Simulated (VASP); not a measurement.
Sc12H (a cell with a defect): single point with PBE

Sc12H (a cell with a defect):

```
Sc H
1.0
     6.62000    0.00000    0.00000
    -4.96500    8.59963    0.00000
     0.00000    0.00000    5.27614
Sc H
12 1
Direct
  0.99909 0.00016 0.00540
  0.16602 0.22187 0.50851
  0.99879 0.33278 0.00552
  0.16405 0.55361 0.49653
  0.99796 0.66553 0.99365
  0.16537 0.88924 0.49797
  0.50037 0.00051 0.99561
  0.66599 0.22170 0.50164
  0.49831 0.33192 0.00385
  0.66551 0.55483 0.49521
  0.49784 0.66640 0.99429
  0.66927 0.88916 0.49978
  0.32975 0.77755 0.16714
```

```yaml
Program: VASP 6.6.1
Task: single point
Functional: PBE
Potentials_or_basis: VASP PAW PBE potentials, release 64 (Sc_sv, H)
Cutoff: 520 eV
k_mesh: 3 × 2 × 3
Occupations: gaussian, width 0.05 eV
Spin: no spin polarisation
```

```yaml
Pressure: -0.7 GPa
Largest_force: 0.723 eV/Å
Band_gap_on_the_k_mesh: zero (an odd number of electrons rules out a gap without spin polarisation)
```

Forces in eV/Å, atoms in the order of the input:
```
Sc   0.002 -0.010 -0.044
Sc  -0.014 -0.013 -0.033
Sc   0.005  0.017 -0.042
Sc  -0.004  0.038 -0.081
Sc   0.005  0.007 -0.066
Sc   0.033 -0.019 -0.068
Sc   0.000 -0.026 -0.054
Sc   0.002 -0.002 -0.052
Sc   0.001  0.008 -0.049
Sc   0.000  0.007 -0.067
Sc   0.004 -0.002 -0.074
Sc  -0.047 -0.002 -0.091
H    0.013 -0.004  0.723
```

Stress tensor (GPa, compression positive):
```
-0.43  0.08 -0.02
 0.08 -0.48 -0.02
-0.02 -0.02 -1.29
```

Levels at points of the mesh, in eV from the Fermi level:
```
           k point  band 63  band 64  band 65  band 66  band 67  band 68  band 69  band 70
(0.00, 0.00, 0.00)    -0.54    -0.50    -0.47    -0.32    -0.30    -0.29     0.02     0.08
(0.00, 0.50, 0.00)    -0.55    -0.54    -0.34    -0.31    -0.30    -0.29    -0.05     0.04
```

Run time: 8.9 min on 1 thread of Intel(R) Xeon(R) Platinum 8259CL CPU @ 2.50GHz (Skylake/Cascade Lake) (shared host), peak memory 0.47 GiB.

Caveat: the k points lie up to 0.40 Å⁻¹ apart, too coarse for converged energies and pressures of a metal.
